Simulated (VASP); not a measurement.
The system is Li.

```xyz
1
Lattice="0.0000 1.7778 1.7778 1.7778 0.0000 1.7778 1.7778 1.7778 0.0000" Properties=species:S:1:pos:R:3 pbc="T T T"
Li    0.0000    0.0000    0.0000
```

This isn't the form of Li at room conditions, which is bcc.

| Quantity | Value |
| --- | --- |
| Program | VASP 6.6.1 |
| Task | relaxation of cell and atoms |
| Functional | PBE |
| Potentials or basis | VASP PAW PBE potentials, release 64 (Li_sv) |
| Cutoff | 750 eV |
| k mesh | 10 × 10 × 10 |
| Occupations | gaussian, width 0.1 eV |
| Spin | no spin polarisation |

At the start: pressure 21.2 GPa; volume 11.24 Å³/atom.

Task: How do energy, volume and symmetry change on relaxing?

Result: Over 5 steps the energy falls by 379.0 meV/atom and the volume is 19.95 Å³/atom (+77.5 %); space group Fm-3m (No. 225, to 0.1 Å) before and after.

The path:
| step | energy change (eV) | largest force (eV/Å) | pressure (GPa) | volume (Å³) |
| --- | --- | --- | --- | --- |
| 1 | 0.0000 | 0.0000 | 21.25 | 11.24 |
| 2 | -0.2365 | 0.0000 | 9.44 | 13.84 |
| 3 | -0.3602 | 0.0000 | 2.50 | 17.48 |
| 4 | -0.2944 | 0.0000 | -3.83 | 26.58 |
| 5 | -0.3790 | 0.0000 | 0.10 | 19.95 |

Final structure:
```xyz
1
Lattice="0.0000 2.1527 2.1527 2.1527 0.0000 2.1527 2.1527 2.1527 0.0000" Properties=species:S:1:pos:R:3 pbc="T T T"
Li    0.0000    0.0000    0.0000
```

Caveat: the volume moved by over 15 % at a fixed basis, so the end points are rough.

Time and hardware: the PBE cell relaxation behind this took 15 s on one MPI rank of AMD EPYC 7R13 (Zen 3). Launch command: `mpirun -np 1 vasp_std > vasp.out`. The host was shared with other jobs.
